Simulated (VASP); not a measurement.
Input of a VASP 6.6.1 run:

INCAR

```
  ALGO = Normal
  EDIFF = 1E-7
  EDIFFG = -0.08
  ENCUT = 600
  GGA = PE
  GGA_COMPAT = False
  IBRION = 2
  ISIF = 3
  ISMEAR = 0
  LASPH = True
  LCHARG = False
  LREAL = False
  LWAVE = False
  NELM = 120
  NELMIN = 4
  NSW = 36
  PREC = Accurate
  SIGMA = 0.2
```

Contents of KPOINTS:

```
k-points
0
Gamma
  7 7 3
```

File POSCAR:

```
NaOs
1.0
    2.9557246500      0.0000000000      0.0000000000
    0.0000000000      2.9557246500      0.0000000000
    0.0000000000      0.0000000000      8.6431044600
Na Os
2 2
Direct
    0.0000000000      0.5000000000      0.8735441600
    0.5000000000      0.0000000000      0.1264558400
    0.0000000000      0.5000000000      0.3811658300
    0.5000000000      0.0000000000      0.6188341700
```

Potentials or basis: VASP PAW PBE potentials, release 64 (Na_pv, Os).

Command:

```console
$ cat potpaw_PBE.64/Na_pv/POTCAR potpaw_PBE.64/Os/POTCAR > POTCAR
$ mpirun -np 1 vasp_std > vasp.out
```

(1) Estimate the band gap on the k mesh.

(2) What does it give for the relaxed cell?

Answers

(1) zero (bands 15 and 16 overlap by 1.38 eV).

(2) a = 2.923 Å, b = 2.923 Å, c = 9.840 Å, α = 90.00°, β = 90.00°, γ = 90.00°.

Caveat: spin-orbit coupling is left out, which moves the levels of the heavy elements.

Timing: the PBE cell relaxation behind this (4 atoms in its input) took 4.8 min of wall time on one MPI rank of Intel Xeon (Emerald Rapids). The host was shared with other jobs, which can slow a run.
